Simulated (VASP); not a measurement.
Here is a VASP 6.6.1 calculation.

INCAR

```
SYSTEM = I
PREC = Accurate
ENCUT = 500
EDIFF = 1E-7
ISMEAR = 0
SIGMA = 0.05
LREAL = .False.
LASPH = .True.
NELM = 120
ALGO = Normal
ISIF = 3
LWAVE = .False.
LCHARG = .False.
GGA = PS
IBRION = 2
NSW = 80
EDIFFG = -0.02
GGA_COMPAT = .False.
NELMIN = 4
```

KPOINTS

```
Automatic mesh
0
Gamma
  11 11 11
  0 0 0
```

POSCAR

```
I
1.0
    0.0000000000      2.3656004400      3.9098401300
    2.1922454700      0.0000000000      3.9098401300
    2.1922454700      2.3656004400      0.0000000000
I
1
Direct
    0.0000000000      0.0000000000      0.0000000000
```

Potentials or basis: VASP PAW PBE potentials, release 64 (I).

Command:

```console
$ cat potpaw_PBE.64/I/POTCAR > POTCAR
$ mpirun -np 1 vasp_std > vasp.out
```

Question: Estimate the space group after relaxing (to 0.1 Å).

Answer: Fmmm (No. 69).

Question: Estimate the relaxed cell.

Answer: a = 4.383 Å, b = 4.296 Å, c = 3.177 Å, α = 69.99°, β = 67.08°, γ = 42.92°.

The path:
```tsv
step	energy change (eV)	largest force (eV/Å)	pressure (GPa)	volume (Å³)
1	0.0000	0.0000	-1.30	40.55
2	-0.0055	0.0000	0.51	38.64
3	-0.0070	0.0000	-0.11	39.22
4	-0.0075	0.0000	-0.10	39.03
5	-0.0088	0.0000	-0.07	38.45
6	-0.0099	0.0000	0.03	37.28
7	-0.0099	0.0000	-0.01	37.37
```

Caveat: the PAW data sets were made with another functional, which shifts forces and pressure a little; an odd number of electrons without spin polarisation forces a metal; a magnetic or distorted state may lie lower.

The PBEsol cell relaxation behind this took 6.2 min on one MPI rank of AMD EPYC 7R43 (Zen 3). The host was shared with other jobs, which can slow a run.
